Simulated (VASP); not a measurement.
Set up this calculation in VASP 6.6.1, as the native input.

```yaml
Task: single point
Functional: r2SCAN
Potentials_or_basis: VASP PAW PBE potentials, release 64 (Os)
Cutoff: 660 eV
k_mesh: 7 × 7 × 4
Occupations: fermi-dirac, width 0.1 eV
Spin: no spin polarisation
Dipole_correction: no
Further_INCAR_settings: ALGO = Normal; EDIFF = 1e-06; NBANDS = 15
```

Crystal: Os.

```
Os
1.0
     2.73938    0.00000    0.00000
    -1.36969    2.37237    0.00000
     0.00000    0.00000    4.31382
Os
2
Direct
  0.33333 0.66667 0.25000
  0.66667 0.33333 0.75000
```

The input as run:

POSCAR

```
Os
1.0
    2.7393806306      0.0000000000      0.0000000000
   -1.3696903153      2.3723732167      0.0000000000
    0.0000000000      0.0000000000      4.3138179158
Os
2
Direct
    0.3333333333      0.6666666667      0.2500000000
    0.6666666667      0.3333333333      0.7500000000
```

INCAR.step1

```
SYSTEM = Os
PREC     = Accurate       ! precision mode
ENCUT    = 660            ! plane-wave cutoff, eV
ISMEAR   = -1             ! smearing method
SIGMA    = 0.1            ! smearing width, eV
LREAL    = .FALSE.        ! projectors in reciprocal space
LASPH    = .TRUE.         ! aspherical terms in the spheres
NELM     = 120            ! most SCF steps
NBANDS   = 15             ! bands
GGA      = PE             ! functional
ALGO     = Normal         ! electronic algorithm
EDIFF    = 1E-5           ! SCF threshold, eV
LWAVE    = .TRUE.         ! write WAVECAR
LCHARG   = .FALSE.        ! write CHGCAR
GGA_COMPAT= .FALSE.
```

INCAR.step2

```
SYSTEM = Os
PREC     = Accurate       ! precision mode
ENCUT    = 660            ! plane-wave cutoff, eV
EDIFF    = 1E-6           ! SCF threshold, eV
ISMEAR   = -1             ! smearing method
SIGMA    = 0.1            ! smearing width, eV
LREAL    = .FALSE.        ! projectors in reciprocal space
LASPH    = .TRUE.         ! aspherical terms in the spheres
NELM     = 120            ! most SCF steps
ALGO     = Normal         ! electronic algorithm
ISIF     = 2              ! what is computed and relaxed
LWAVE    = .FALSE.        ! write WAVECAR
LCHARG   = .FALSE.        ! write CHGCAR
METAGGA  = R2SCAN         ! meta-GGA
LMIXTAU  = .TRUE.       
NBANDS   = 15             ! bands
ISTART   = 1            
GGA_COMPAT= .FALSE.
```

KPOINTS

```
regular mesh
0
G
  7 7 4
  0 0 0
```

Potentials or basis: VASP PAW PBE potentials, release 64 (Os).

Launch:

```bash
$ cat potpaw_PBE.64/Os/POTCAR > POTCAR
$ cp INCAR.step1 INCAR
$ mpirun -np 1 vasp_std > vasp.out
$ cp INCAR.step2 INCAR
$ mpirun -np 1 vasp_std > vasp.out
```

Results of the run:

```json
{"Pressure": "2.0 GPa", "Band gap on the k mesh": "zero (bands 8 and 9 overlap by 3.53 eV)"}
```

Caveat: the k points lie up to 0.38 Å⁻¹ apart, too coarse for converged energies and pressures of a metal; the PAW data sets were made with another functional, which shifts forces and pressure a little; spin-orbit coupling is left out, which moves the levels of the heavy elements.

It took 32 s on 1 thread of Intel Xeon 8481C, with other jobs on the host, peak memory 0.16 GiB.
